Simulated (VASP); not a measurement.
Write the native input for VASP 6.6.1 that does the following.

```
Task                   : single point
Functional             : r2SCAN
Potentials or basis    : VASP PAW PBE potentials, release 64 (Si, O)
Cutoff                 : 660 eV
k mesh                 : 3 × 3 × 3
Occupations            : gaussian, width 0.01 eV
Spin                   : no spin polarisation
Dipole correction      : no
Further INCAR settings : LREAL = Auto; ALGO = Normal; EDIFF = 1e-06; NBANDS = 158
```

Crystal: SiO2.

```
CELL_PARAMETERS angstrom
-4.95458 4.95458 7.31134
4.95458 -4.95458 7.31134
4.95458 4.95458 -7.31134
ATOMIC_POSITIONS crystal
Si 0.00037 0.00494 0.99632
Si 0.37892 0.12398 0.24897
Si 0.99357 0.99906 0.49932
Si 0.37373 0.12527 0.74472
Si 0.00129 0.49877 0.00181
Si 0.37708 0.62913 0.24909
Si 0.99888 0.49793 0.50654
Si 0.36716 0.62923 0.74711
Si 0.49816 0.00650 0.00083
Si 0.87415 0.12410 0.24921
Si 0.49823 0.99853 0.50767
Si 0.87709 0.12111 0.75918
Si 0.50026 0.50333 0.00475
Si 0.87433 0.62443 0.24982
Si 0.50138 0.50019 0.49545
Si 0.86592 0.62497 0.75436
O 0.19500 0.11152 0.17322
O 0.48877 0.31695 0.42327
O 0.39143 0.05865 0.07516
O 0.43577 0.00885 0.32065
O 0.18719 0.11183 0.67636
O 0.48255 0.31092 0.91543
O 0.38712 0.05382 0.57100
O 0.44185 0.00541 0.82976
O 0.18516 0.60850 0.16950
O 0.48572 0.80940 0.42761
O 0.38172 0.55818 0.07284
O 0.42923 0.52162 0.31709
O 0.18689 0.60824 0.67592
O 0.48140 0.81219 0.92479
O 0.39638 0.55300 0.58263
O 0.44124 0.51220 0.82781
O 0.68680 0.10742 0.18152
O 0.97835 0.29826 0.42291
O 0.88853 0.06397 0.07580
O 0.93692 0.01542 0.33043
O 0.69056 0.10857 0.66875
O 0.98707 0.30921 0.91922
O 0.88399 0.06050 0.58098
O 0.93579 0.00838 0.82925
O 0.68302 0.61354 0.17881
O 0.98658 0.81156 0.42237
O 0.88602 0.55932 0.07502
O 0.93417 0.51238 0.32038
O 0.68460 0.60898 0.67115
O 0.98847 0.80888 0.92729
O 0.88791 0.56615 0.57674
O 0.93659 0.50827 0.82389
```

One way to write it, as run:

POSCAR

```
SiO2
1.0
   -4.9545800000      4.9545800000      7.3113420000
    4.9545800000     -4.9545800000      7.3113420000
    4.9545800000      4.9545800000     -7.3113420000
Si O
16 32
Direct
    0.0003740000      0.0049380000     -0.0036790000
    0.3789200000      0.1239760000      0.2489670000
   -0.0064260000     -0.0009430000      0.4993190000
    0.3737350000      0.1252730000      0.7447250000
    0.0012950000      0.4987660000      0.0018140000
    0.3770830000      0.6291290000      0.2490900000
   -0.0011190000      0.4979250000      0.5065410000
    0.3671580000      0.6292340000      0.7471110000
    0.4981590000      0.0065040000      0.0008280000
    0.8741490000      0.1240990000      0.2492110000
    0.4982310000     -0.0014730000      0.5076650000
    0.8770940000      0.1211080000      0.7591790000
    0.5002590000      0.5033330000      0.0047470000
    0.8743330000      0.6244280000      0.2498200000
    0.5013830000      0.5001940000      0.4954480000
    0.8659220000      0.6249690000      0.7543610000
    0.1950040000      0.1115150000      0.1732230000
    0.4887740000      0.3169510000      0.4232710000
    0.3914300000      0.0586540000      0.0751580000
    0.4357690000      0.0088450000      0.3206480000
    0.1871860000      0.1118330000      0.6763600000
    0.4825500000      0.3109210000      0.9154330000
    0.3871180000      0.0538230000      0.5710010000
    0.4418510000      0.0054110000      0.8297610000
    0.1851610000      0.6085050000      0.1694970000
    0.4857160000      0.8093960000      0.4276140000
    0.3817230000      0.5581800000      0.0728420000
    0.4292330000      0.5216210000      0.3170940000
    0.1868870000      0.6082430000      0.6759230000
    0.4813990000      0.8121880000      0.9247890000
    0.3963760000      0.5529990000      0.5826310000
    0.4412450000      0.5121970000      0.8278110000
    0.6868020000      0.1074210000      0.1815230000
    0.9783450000      0.2982580000      0.4229080000
    0.8885280000      0.0639710000      0.0757990000
    0.9369150000      0.0154200000      0.3304320000
    0.6905650000      0.1085660000      0.6687540000
    0.9870710000      0.3092130000      0.9192160000
    0.8839880000      0.0605010000      0.5809820000
    0.9357880000      0.0083820000      0.8292490000
    0.6830180000      0.6135350000      0.1788130000
    0.9865800000      0.8115620000      0.4223660000
    0.8860240000      0.5593250000      0.0750240000
    0.9341740000      0.5123790000      0.3203770000
    0.6846020000      0.6089850000      0.6711480000
    0.9884740000      0.8088820000      0.9272870000
    0.8879100000      0.5661530000      0.5767360000
    0.9365860000      0.5082680000      0.8238930000
```

INCAR.step1

```
PREC = Accurate
ENCUT = 660
ISMEAR = 0
SIGMA = 0.01
LREAL = Auto
LASPH = T
NELM = 120
NBANDS = 158
GGA = PE
ALGO = Normal
EDIFF = 1E-5
LWAVE = T
LCHARG = F
GGA_COMPAT = F
KPAR = 4
```

INCAR.step2

```
PREC = Accurate
ENCUT = 660
EDIFF = 1E-6
ISMEAR = 0
SIGMA = 0.01
LREAL = Auto
LASPH = T
NELM = 120
ALGO = Normal
ISIF = 2
LWAVE = F
LCHARG = T
METAGGA = R2SCAN
LMIXTAU = T
LVHAR = T
NBANDS = 158
ISTART = 1
GGA_COMPAT = F
KPAR = 4
```

KPOINTS

```
regular mesh
0
Gamma
  3 3 3
```

Potentials or basis: VASP PAW PBE potentials, release 64 (Si, O).

Command:

```console
$ cat potpaw_PBE.64/Si/POTCAR potpaw_PBE.64/O/POTCAR > POTCAR
$ cp INCAR.step1 INCAR
$ mpirun -np 4 vasp_std > vasp.out
$ cp INCAR.step2 INCAR
$ mpirun -np 4 vasp_std > vasp.out
```

It gave:

- Pressure: 1.0 GPa
- Largest force: 8.469 eV/Å
- Band gap on the k mesh: 6.11 eV

Caveat: the PAW data sets were made with another functional, which shifts forces and pressure a little.

Run time: 76 min on 4 MPI ranks on AMD EPYC 9R45 96-Core Processor (Zen 5) (shared host), peak memory 2.4 GiB a rank.
